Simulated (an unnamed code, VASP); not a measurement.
# CaSe in VASP and in the unnamed code

```
Ca Se
1.0
     0.00000    3.25112   -3.25112
    -6.50223    0.00000    0.00000
     3.25112    3.25112    6.50223
Ca Se
3 3
Direct
  0.00000 0.00000 0.00000
  0.66667 0.66667 0.33333
  0.33333 0.33333 0.66667
  0.16667 0.91667 0.33333
  0.83333 0.58333 0.66667
  0.50000 0.25000 0.00000
```

Alike in both runs: functional PBEsol; k mesh 6 × 6 × 6; occupations gaussian, width 0.02 eV; no spin polarisation.

The unnamed code relaxed the structure, and its values are those at the end. VASP's run is a single point on that final structure, the one shown.

```csv
,VASP,unnamed code
version,VASP 6.6.1,unnamed code
potentials or method,"VASP PAW PBE potentials, release 64 (Ca_sv, Se), cutoff 520 eV","scalar-relativistic, plane waves, PAW"
valence electrons in the cell,48,78
```

```tsv
	VASP	unnamed code	unnamed code less VASP
gap on the k mesh at the Fermi level (eV)	3.13	3.13	-0.001
least direct gap on the mesh (eV)	3.14	3.14	-0.001
pressure (GPa)	0.1	0.0	-0.13
```

VASP's potentials were made for PBE, not for PBEsol. VASP's potentials hold 48 valence electrons a cell and the unnamed code's 78, so a difference there can come from the potentials and not from the codes.

Time and hardware:

- unnamed code: 83 s of wall time on 1 thread of an Arm Neoverse V1, started by `dft run input.yaml --threads 1 --pin off --max-ram 2560MiB --backend cpu --events-out ev --progress --plain --runs-dir out`.

Each time is that of a single run on a shared host, so it is rough. The unnamed code's time covers its whole relaxation, of 2 steps. The unnamed code was a development build.
